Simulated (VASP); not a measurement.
# ScAl3 (I4/mmm) in VASP: further runs

ScAl3 is run at these levels: PBEsol; tasks: relaxation of shape and atoms at fixed volume, single point.

Everything below comes from runs of VASP 6.6.1. Logs are shortened: lines on timing, memory, paths and dates and some standing lists are left out, and cuts for length are marked.

**1. The cell of the first run**

It takes space group I4/mmm (No. 139, tetragonal). Conventional cell: a = 4.031 Å, b = 4.031 Å, c = 8.826 Å, α = 90.00°, β = 90.00°, γ = 90.00°. Within 3.8 Å of Sc (site symmetry 4/mmm) lie 12 Al at 2.85 to 2.99 Å. Al (site symmetry -4m2) has 8 Al at 2.85 to 2.99 Å and 4 Sc at 2.99 Å within 3.8 Å. Al (site symmetry 4/mmm) has 4 Sc at 2.85 Å and 8 Al at 2.99 Å within 3.8 Å.

**2. Relaxation of shape and atoms at fixed volume, PBEsol (17.93 Å³/atom)**

Input file INCAR:

```
PREC = Accurate ; ENCUT = 600
EDIFF = 1E-6 ; ISMEAR = 0
SIGMA = 0.1 ; LREAL = F
LASPH = T ; NELM = 100
ALGO = Fast ; ISIF = 4
LWAVE = F ; LCHARG = F
GGA = PS ; IBRION = 2
NSW = 50 ; EDIFFG = -0.01
```

Input file KPOINTS:

```
Automatic mesh
0
Gamma
  14 14 14
```

Input file POSCAR:

```
ScAl3
1.0
   -2.0154999656      2.0154999656      4.4130866444
    2.0154999656     -2.0154999656      4.4130866444
    2.0154999656      2.0154999656     -4.4130866444
Sc Al
1 3
Direct
    0.0000000000      0.0000000000      0.0000000000
    0.7500000000      0.2500000000      0.5000000000
    0.2500000000      0.7500000000      0.5000000000
    0.5000000000      0.5000000000      0.0000000000
```

Potentials or basis: VASP PAW PBE potentials, release 64 (Sc_sv, Al).

Run with:

```
$ cat potpaw_PBE.64/Sc_sv/POTCAR potpaw_PBE.64/Al/POTCAR > POTCAR
$ mpirun -np 1 vasp_std > vasp.out
```

OUTCAR:

```text
PREC = Accurate
   ENCUT = 600
   EDIFF = 1E-6
   ISMEAR = 0
   LREAL = F
   LASPH = T
   NELM = 100
   ISIF = 4
   GGA = PS
   IBRION = 2
   NSW = 50
   EDIFFG = -0.01

 ion  position               nearest neighbor table
   1  0.000  0.000  0.000-   4 2.85   4 2.85   4 2.85   4 2.85   3 2.99   2 2.99   3 2.99   3 2.99
                             2 2.99   2 2.99   3 2.99   2 2.99
   2  0.750  0.250  0.500-   3 2.85   3 2.85   3 2.85   3 2.85   4 2.99   1 2.99   4 2.99   1 2.99
                             4 2.99   4 2.99   1 2.99   1 2.99
   3  0.250  0.750  0.500-   2 2.85   2 2.85   2 2.85   2 2.85   4 2.99   1 2.99   4 2.99   4 2.99
                             1 2.99   1 2.99   4 2.99   1 2.99
   4  0.500  0.500  0.000-   1 2.85   1 2.85   1 2.85   1 2.85   3 2.99   2 2.99   3 2.99   2 2.99
                             3 2.99   3 2.99   2 2.99   2 2.99

  LATTYP: Found a body centered tetragonal cell.
 ALAT       =     4.0309999312
 C/A-ratio  =     2.1895741601

  Lattice vectors:

 A1 = (  -2.0154999656,   2.0154999656,   4.4130866444)
 A2 = (   2.0154999656,  -2.0154999656,   4.4130866444)
 A3 = (   2.0154999656,   2.0154999656,  -4.4130866444)

Analysis of symmetry for initial positions (statically):
=====================================================================
 Subroutine PRICEL returns:
 Original cell was already a primitive cell.

 Routine SETGRP: Setting up the symmetry group for a
 body centered tetragonal supercell.

 Subroutine GETGRP returns: Found 16 space group operations
 (whereof 16 operations were pure point group operations)
 out of a pool of 16 trial point group operations.

The static configuration has the point symmetry D_4h.

Analysis of symmetry for dynamics (positions and initial velocities):
=====================================================================
 Subroutine PRICEL returns:
 Original cell was already a primitive cell.

 Routine SETGRP: Setting up the symmetry group for a
 body centered tetragonal supercell.

 Subroutine GETGRP returns: Found 16 space group operations
 (whereof 16 operations were pure point group operations)
 out of a pool of 16 trial point group operations.

The dynamic configuration has the point symmetry D_4h.

 Subroutine INISYM returns: Found 16 space group operations
 (whereof 16 operations are pure point group operations),
 and found     1 'primitive' translations

----------------------------------------------------------------------------------------

                                     Primitive cell

  volume of cell :      71.7081

  direct lattice vectors                    reciprocal lattice vectors
    -2.015499966  2.015499966  4.413086644     0.000000000  0.248077404  0.113299384
     2.015499966 -2.015499966  4.413086644     0.248077404  0.000000000  0.113299384
     2.015499966  2.015499966 -4.413086644     0.248077404  0.248077404  0.000000000

  length of vectors
     5.253552508  5.253552508  5.253552508     0.272725410  0.272725410  0.350834430

  position of ions in fractional coordinates (direct lattice)
     0.000000000  0.000000000  0.000000000
     0.750000000  0.250000000  0.500000000
     0.250000000  0.750000000  0.500000000
     0.500000000  0.500000000  0.000000000

  ion indices of the primitive-cell ions
   primitive index   ion index
                 1           1
                 2           2
                 3           3
                 4           4

----------------------------------------------------------------------------------------

 KPOINTS: Automatic mesh

Automatic generation of k-mesh.
 Grid dimensions read from file:
[... 84 lines left out ...]
     AMIX     =   0.40;   BMIX     =  1.00
     AMIX_MAG =   1.60;   BMIX_MAG =  1.00
  volume/ion in A,a.u.               =      17.93       120.98
  Fermi-wavevector in a.u.,A,eV,Ry     =   1.069618  2.021285 15.566198  1.144083
  Thomas-Fermi vector in A             =   2.205303
   LORBIT       =      0    0 simple, 1 ext, 2 COOP (PROOUT), +10 PAW based schemes
   GGA     = PS    functional components
   LHFCALC =     F    Hartree Fock is set to
   AEXX    =    0.0000 exact exchange contribution
   IVDW    =     0    specifies the selected vdW correction
   LEPSILON=     F    determine dielectric tensor
   LRPA    =     F    only Hartree local field effects (RPA)
 conjugate gradient relaxation of ions
 non-spin polarized calculation
 RMM-DIIS sequential band-by-band and
 Gauss-broadening in eV      SIGMA  =   0.10
  energy-cutoff  :      600.00
  volume of cell :       71.71
 maximum number of plane-waves:      2420
 NGX is ok and might be reduce to    42

--------------------------------------- Ionic step        1  -------------------------------------------

 number of electron      19.9999999 magnetization

 Free energy of the ion-electron system (eV)
  ---------------------------------------------------
  ext. energy  EPLUGINS =         0.00000000
  ---------------------------------------------------
  free energy    TOTEN  =       -20.36794996 eV

  energy without entropy =      -20.35678121  energy(sigma->0) =      -20.36236558

------------------------ aborting loop because EDIFF is reached ----------------------------------------

  FORCE on cell =-STRESS in cart. coord.  units (eV):
  Direction    XX          YY          ZZ          XY          YZ          ZX
  --------------------------------------------------------------------------------------
  -------------------------------------------------------------------------------------
  Total       -1.0726243     -1.0726243     -0.9850654      0.0000000      0.0000000      0.0000000
  in kB      -23.9657038    -23.9657038    -22.0093695      0.0000000      0.0000000      0.0000000
  external PRESSURE =     -23.3135924 kB  Pullay stress =       0.0000000 kB

 VOLUME and BASIS-vectors are now :
 -----------------------------------------------------------------------------
  energy-cutoff  :      600.00
  volume of cell :       71.71
      direct lattice vectors                 reciprocal lattice vectors
    -2.015499966  2.015499966  4.413086644     0.000000000  0.248077404  0.113299384
     2.015499966 -2.015499966  4.413086644     0.248077404  0.000000000  0.113299384
     2.015499966  2.015499966 -4.413086644     0.248077404  0.248077404  0.000000000

 POSITION                                       TOTAL-FORCE (eV/Angst)
 -----------------------------------------------------------------------------------
      0.00000      0.00000      0.00000         0.000000     -0.000000      0.000000
      0.00000      2.01550      2.20654         0.000000     -0.000000     -0.000000
      2.01550      0.00000      2.20654        -0.000000      0.000000      0.000000
      0.00000      0.00000      4.41309         0.000000     -0.000000      0.000000
 -----------------------------------------------------------------------------------
    total drift:                               -0.000000     -0.000000     -0.000000

  FREE ENERGIE OF THE ION-ELECTRON SYSTEM (eV)
  ---------------------------------------------------
  free  energy   TOTEN  =       -20.3679499553 eV

  energy  without entropy=      -20.3567812104  energy(sigma->0) =      -20.36236558

--------------------------------------- Ionic step        2  -------------------------------------------

 number of electron      19.9999999 magnetization

 Free energy of the ion-electron system (eV)
  ---------------------------------------------------
  ext. energy  EPLUGINS =         0.00000000
  ---------------------------------------------------
  free energy    TOTEN  =       -20.36799298 eV

  energy without entropy =      -20.35679755  energy(sigma->0) =      -20.36239527

 E-fermi :   6.3968     XC(G=0): -10.3142

 val. band max:        6.3956682543   @ k =  -0.1429  -0.2857   0.1429
 cond. band min:       6.3984887376   @ k =  -0.1429   0.1429   0.1429
 fundamental gap:      0.0028204832
 Fermi energy:         6.3968049005

 k-point     1 :       0.0000    0.0000    0.0000
  band No.  band energies     occupation
      1     -42.2614      2.00000
      2     -21.0498      2.00000
      3     -21.0307      2.00000
      4     -21.0307      2.00000
      5      -2.9832      2.00000
      6       3.8730      2.00000
      7       4.1847      2.00000
      8       5.3949      2.00000
      9       5.3949      2.00000
     10       5.5114      2.00000
     11       7.8319      0.00000
     12       7.9846      0.00000
     13       7.9846      0.00000
     14       8.1207      0.00000
[... 377 lines left out ...]
      1     -42.2601      2.00000
      2     -21.0517      2.00000
      3     -21.0489      2.00000
      4     -21.0355      2.00000
      5      -1.6992      2.00000
      6       1.8282      2.00000
      7       2.8581      2.00000
      8       4.6154      2.00000
      9       4.9686      2.00000
     10       6.3321      1.63962
     11       6.5943      0.00522
     12       8.4873      0.00000
     13       8.6778      0.00000
     14       9.6036      0.00000

 [... further k-points ...]

------------------------ aborting loop because EDIFF is reached ----------------------------------------

  FORCE on cell =-STRESS in cart. coord.  units (eV):
  Direction    XX          YY          ZZ          XY          YZ          ZX
  --------------------------------------------------------------------------------------
  -------------------------------------------------------------------------------------
  Total       -1.0520113     -1.0520113     -1.0150347      0.0000000      0.0000000      0.0000000
  in kB      -23.5051464    -23.5051464    -22.6789749      0.0000000      0.0000000      0.0000000
  external PRESSURE =     -23.2297559 kB  Pullay stress =       0.0000000 kB

 VOLUME and BASIS-vectors are now :
 -----------------------------------------------------------------------------
  energy-cutoff  :      600.00
  volume of cell :       71.71
      direct lattice vectors                 reciprocal lattice vectors
    -2.014790746  2.014790746  4.416194060     0.000000000  0.248164729  0.113219662
     2.014790746 -2.014790746  4.416194060     0.248164729  0.000000000  0.113219662
     2.014790746  2.014790746 -4.416194060     0.248164729  0.248164729  0.000000000

 POSITION                                       TOTAL-FORCE (eV/Angst)
 -----------------------------------------------------------------------------------
     -2.01479      2.01479      4.41619        -0.000000      0.000000      0.000000
      0.00000      2.01479      2.20810        -0.000000      0.000000     -0.000000
      2.01479      0.00000      2.20810         0.000000     -0.000000      0.000000
      0.00000      0.00000      4.41619        -0.000000      0.000000      0.000000
 -----------------------------------------------------------------------------------
    total drift:                               -0.000000     -0.000000      0.000000

  FREE ENERGIE OF THE ION-ELECTRON SYSTEM (eV)
  ---------------------------------------------------
  free  energy   TOTEN  =       -20.3679929829 eV

  energy  without entropy=      -20.3567975537  energy(sigma->0) =      -20.36239527

 reached required accuracy - stopping structural energy minimisation
```

Wall time 27 min (1 thread of Intel Xeon 8259CL, shared host); peak memory 0.51 GiB.

Results:

```
Free energy               : -20.3680 eV
Energy gained by relaxing : 0.0 meV/atom
Ionic steps               : 2
Pressure after relaxing   : -2.3 GPa
Band gap on the k mesh    : zero (bands 10 and 11 overlap by 2.10 eV)
```

Stress tensor (GPa, compression positive):
```
-2.35  0.00  0.00
 0.00 -2.35  0.00
 0.00  0.00 -2.27
```

Final structure:
```cif
data_structure
_symmetry_space_group_name_H-M 'P 1'
_symmetry_Int_Tables_number 1
_cell_length_a 5.2556
_cell_length_b 5.2556
_cell_length_c 5.2556
_cell_angle_alpha 134.916
_cell_angle_beta 134.916
_cell_angle_gamma 65.661
_cell_volume 71.71
loop_
_atom_site_label
_atom_site_type_symbol
_atom_site_fract_x
_atom_site_fract_y
_atom_site_fract_z
_atom_site_occupancy
Sc1 Sc 0.00000 0.00000 0.00000 1
Al1 Al 0.75000 0.25000 0.50000 1
Al2 Al 0.25000 0.75000 0.50000 1
Al3 Al 0.50000 0.50000 0.00000 1
```

Caveat: the PAW data sets were made with another functional, which shifts forces and pressure a little.

**3. Relaxation of shape and atoms at fixed volume, PBEsol (18.45 Å³/atom)**

This run uses another cell than the first one, of 18.45 Å³/atom.

Input file INCAR:

```
ALGO = Fast ; EDIFF = 1E-6
EDIFFG = -0.01 ; ENCUT = 600
GGA = PS ; IBRION = 2
ISIF = 4 ; ISMEAR = 0
LASPH = True ; LCHARG = False
LREAL = False ; LWAVE = False
NELM = 100 ; NSW = 50
PREC = Accurate ; SIGMA = 0.1
```

Input file KPOINTS:

```
k-points
0
Gamma
  14 14 14
```

Input file POSCAR:

```
ScAl3
1.0
   -2.0330619390      2.0330619390      4.4634992380
    2.0330619390     -2.0330619390      4.4634992380
    2.0330619390      2.0330619390     -4.4634992380
Sc Al
1 3
Direct
    0.0000000000      0.0000000000      0.0000000000
    0.7500000000      0.2500000000      0.5000000000
    0.2500000000      0.7500000000      0.5000000000
    0.5000000000      0.5000000000      0.0000000000
```

Potentials or basis: VASP PAW PBE potentials, release 64 (Sc_sv, Al).

Run with:

```
$ cat potpaw_PBE.64/Sc_sv/POTCAR potpaw_PBE.64/Al/POTCAR > POTCAR
$ mpirun -np 1 vasp_std > vasp.out
```

OUTCAR:

```text
EDIFF = 1E-6
   EDIFFG = -0.01
   ENCUT = 600
   GGA = PS
   IBRION = 2
   ISIF = 4
   ISMEAR = 0
   LASPH = True
   LREAL = False
   NELM = 100
   NSW = 50
   PREC = Accurate

 ion  position               nearest neighbor table
   1  0.000  0.000  0.000-   4 2.88   4 2.88   4 2.88   4 2.88   3 3.02   2 3.02   3 3.02   3 3.02
                             2 3.02   2 3.02   3 3.02   2 3.02
   2  0.750  0.250  0.500-   3 2.88   3 2.88   3 2.88   3 2.88   4 3.02   1 3.02   4 3.02   1 3.02
                             4 3.02   4 3.02   1 3.02   1 3.02
   3  0.250  0.750  0.500-   2 2.88   2 2.88   2 2.88   2 2.88   4 3.02   1 3.02   4 3.02   4 3.02
                             1 3.02   1 3.02   4 3.02   1 3.02
[... 616 lines left out ...]
  Total       -2.0444022     -2.0444022     -2.0026715      0.0000000     -0.0000000      0.0000000
  in kB      -44.3854114    -44.3854114    -43.4794073      0.0000000     -0.0000000      0.0000000
  external PRESSURE =     -44.0834100 kB  Pullay stress =       0.0000000 kB

 VOLUME and BASIS-vectors are now :
 -----------------------------------------------------------------------------
  energy-cutoff  :      600.00
  volume of cell :       73.80
      direct lattice vectors                 reciprocal lattice vectors
    -2.033061939  2.033061939  4.463499238     0.000000000  0.245934465  0.112019735
     2.033061939 -2.033061939  4.463499238     0.245934465  0.000000000  0.112019735
     2.033061939  2.033061939 -4.463499238     0.245934465  0.245934465  0.000000000

 POSITION                                       TOTAL-FORCE (eV/Angst)
 -----------------------------------------------------------------------------------
      0.00000      0.00000      0.00000         0.000000      0.000000     -0.000000
     -0.00000      2.03306      2.23175         0.000000     -0.000000      0.000000
      2.03306     -0.00000      2.23175        -0.000000      0.000000      0.000000
      0.00000      0.00000      4.46350         0.000000      0.000000     -0.000000
 -----------------------------------------------------------------------------------
    total drift:                               -0.000000     -0.000000     -0.000000

  FREE ENERGIE OF THE ION-ELECTRON SYSTEM (eV)
  ---------------------------------------------------
  free  energy   TOTEN  =       -20.3238335661 eV

  energy  without entropy=      -20.3124363599  energy(sigma->0) =      -20.31813496

 reached required accuracy - stopping structural energy minimisation
```

OSZICAR:

```text
N       E                     dE             d eps       ncg     rms          rms(c)
DAV:   1     0.121895044817E+03    0.12190E+03   -0.89584E+03  6832   0.142E+03
DAV:   2    -0.133070855149E+02   -0.13520E+03   -0.13335E+03  6838   0.376E+02
DAV:   3    -0.213887912324E+02   -0.80817E+01   -0.77929E+01 10898   0.772E+01
[... 11 lines left out ...]
RMM:  15    -0.203238186650E+02   -0.58361E-04   -0.59566E-04  7558   0.184E-01    0.251E-02
RMM:  16    -0.203238324594E+02   -0.13794E-04   -0.14733E-04  8460   0.104E-01    0.227E-02
RMM:  17    -0.203238351490E+02   -0.26895E-05   -0.40270E-05  7518   0.729E-02    0.432E-02
RMM:  18    -0.203238342004E+02    0.94854E-06   -0.14107E-05  6858   0.372E-02    0.200E-02
RMM:  19    -0.203238335661E+02    0.63429E-06   -0.39384E-06  5081   0.327E-02
   1 F= -.20323834E+02 E0= -.20318135E+02  d E =-.203238E+02
```

Wall time 20 min (1 thread of Intel Xeon 8259CL, shared host); peak memory 0.5 GiB.

What came out:

| Item | Value |
| --- | --- |
| Free energy | -20.3238 eV |
| Pressure after relaxing | -4.4 GPa |
| Band gap on the k mesh | zero (bands 10 and 11 overlap by 2.07 eV) |

Final structure:
```
CELL_PARAMETERS angstrom
-2.03306 2.03306 4.46350
2.03306 -2.03306 4.46350
2.03306 2.03306 -4.46350
ATOMIC_POSITIONS crystal
Sc 0.00000 0.00000 0.00000
Al 0.75000 0.25000 0.50000
Al 0.25000 0.75000 0.50000
Al 0.50000 0.50000 0.00000
```

Caveat: the PAW data sets were made with another functional, which shifts forces and pressure a little.

[end of part 1 of 2]
